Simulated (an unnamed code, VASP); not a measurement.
Given: the input of a run of the unnamed code on Tl.

input.yaml

```yaml
crystal:
  lattice:
    - [0.0, 2.5304305108, 2.5304305108]
    - [2.5304305108, 0.0, 2.5304305108]
    - [2.5304305108, 2.5304305108, 0.0]
  atoms:
    - { symbol: Tl, position: [0.0, 0.0, 0.0] }
kpoints:
  mp_grid: { grid: [9, 9, 9] }
scf:
  occupations: { method: fermi_dirac, width: 0.15 }
hamiltonian:
  xc: { exchange: pbe, correlation: none }
  pseudopotentials: { kind: all_electron, lapw: { basis_error: 0.001 } }
output:
  forces: true
  stress: true
relax:
  f_tol: 0.005
  max_steps: 60
  cell: {}
```

Potentials or basis: all-electron LAPW, scalar-relativistic.

The run is started by

```console
$ dft run input.yaml --threads 1 --pin off --max-ram 2560MiB --backend cpu --events-out ev --progress --plain --runs-dir out
```

**Question.** Translate it to VASP 6.6.1. Potentials there: VASP PAW PBE potentials, release 64 (Tl_d).

**Answer.** As run (the cutoff follows the program's own potentials):

INCAR

```
PREC     = Accurate       # precision mode
ENCUT    = 600            # plane-wave cutoff, eV
EDIFF    = 1E-6           # SCF threshold, eV
ISMEAR   = -1             # smearing method
SIGMA    = 0.15           # smearing width, eV
LREAL    = False          # projectors in reciprocal space
LASPH    = True           # aspherical terms in the spheres
NELM     = 80             # most SCF steps
ALGO     = Normal         # electronic algorithm
ISIF     = 3              # what is computed and relaxed
LWAVE    = False          # write WAVECAR
LCHARG   = False          # write CHGCAR
GGA      = PE             # functional
ALDAC    = 0.0          
AGGAC    = 0.0          
IBRION   = 2              # ionic algorithm
NSW      = 80             # ionic steps
EDIFFG   = -0.005         # ionic threshold
```

File KPOINTS:

```
regular mesh
0
Gamma
  9 9 9
```

POSCAR

```
Tl
1.0
    0.0000000000      2.5304305108      2.5304305108
    2.5304305108      0.0000000000      2.5304305108
    2.5304305108      2.5304305108      0.0000000000
Tl
1
Direct
    0.0000000000      0.0000000000      0.0000000000
```

Potentials or basis: VASP PAW PBE potentials, release 64 (Tl_d).

The run is started by

```sh
$ cat potpaw_PBE.64/Tl_d/POTCAR > POTCAR
$ mpirun -np 1 vasp_std > vasp.out
```

Both were run:

|  | VASP | unnamed code | unnamed code less VASP |
| --- | --- | --- | --- |
| relaxed volume (Å³/atom) | 45.97 | 45.96 | -0.014 |
| relaxed cell length with the largest relative difference (Å) | 4.021 | 4.021 | -0.0004 |

VASP's potentials were made for PBE, not for PBE exchange alone. The unnamed code ran all-electron here, and VASP with PAW potentials.

Spin-orbit coupling is off throughout. Noted on VASP's run: the volume moved by over 15 %.

How long it took:

|  | unnamed code | VASP |
| --- | --- | --- |
| wall time | 8.8 s | not given |
| run on | 1 thread | 1 core |
| processor | Intel Xeon 6975P-C (Granite Rapids) | Intel Xeon 8259CL |
| launch command | `dft run input.yaml --threads 1 --pin off --max-ram 2560MiB --backend cpu --events-out ev --progress --plain --runs-dir out` | `mpirun -np 1 vasp_std > vasp.out` |

Each time is that of a single run on a host shared with other jobs, which can slow it. The unnamed code's time covers its whole relaxation, of 6 steps. The unnamed code was a development build.
